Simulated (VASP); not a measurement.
Write the native input for VASP 6.6.1 that does the following.

- Task: single point
- Functional: PBE
- Dispersion: D3(BJ)
- Potentials or basis: VASP PAW PBE potentials, release 64 (Zn, O)
- Cutoff: 520 eV
- k mesh: 9 × 9 × 1
- Occupations: gaussian, width 0.05 eV
- Spin: no spin polarisation
- Dipole correction: yes
- Further INCAR settings: ALGO = Normal; EDIFF = 1e-06; NBANDS = 26; NELMDL = -8

The structure of ZnO lies in POSCAR:

```
ZnO
1.0
    3.2707358126      0.0000000000      0.0000000000
   -1.6353679063      2.8325403027      0.0000000000
    0.0000000000      0.0000000000     17.5000000000
Zn O
2 2
Direct
    0.3333333333      0.6666666667      0.2571428571
    1.0000000000      0.0000000000      0.4725714286
    0.6666666667      0.3333333333      0.2571428571
    1.3333333333     -0.3333333333      0.4725714286
```

This cell differs from its parent crystal: layers slid over each other.

One way to write it, as run:

INCAR

```
PREC     = Accurate       # precision mode
ENCUT    = 520            # plane-wave cutoff, eV
EDIFF    = 1E-6           # SCF threshold, eV
ISMEAR   = 0              # smearing method
SIGMA    = 0.05           # smearing width, eV
LREAL    = False          # projectors in reciprocal space
LASPH    = True           # aspherical terms in the spheres
NELM     = 120            # most SCF steps
ALGO     = Normal         # electronic algorithm
ISIF     = 2              # what is computed and relaxed
LWAVE    = False          # write WAVECAR
LCHARG   = False          # write CHGCAR
LDIPOL   = True         
IDIPOL   = 3            
DIPOL    = 0.5 0.5 0.365
GGA      = PE             # functional
IVDW     = 12             # dispersion correction
NBANDS   = 26             # bands
GGA_COMPAT= False        
NELMDL   = -8
```

KPOINTS

```
regular mesh
0
Gamma
  9 9 1
```

Potentials or basis: VASP PAW PBE potentials, release 64 (Zn, O).

The run is started by

```sh
$ cat potpaw_PBE.64/Zn/POTCAR potpaw_PBE.64/O/POTCAR > POTCAR
$ mpirun -np 1 vasp_std > vasp.out
```

Results of the run:

* Largest force: 0.115 eV/Å
* Band gap on the k mesh: 1.26 eV
* Dispersion energy per atom: -0.112 eV

Caveat: the cell differs from its parent crystal (layers slid over each other).

Wall time 2.2 min on 1 thread of Intel Xeon 8259CL (shared host), peak memory 0.29 GiB.
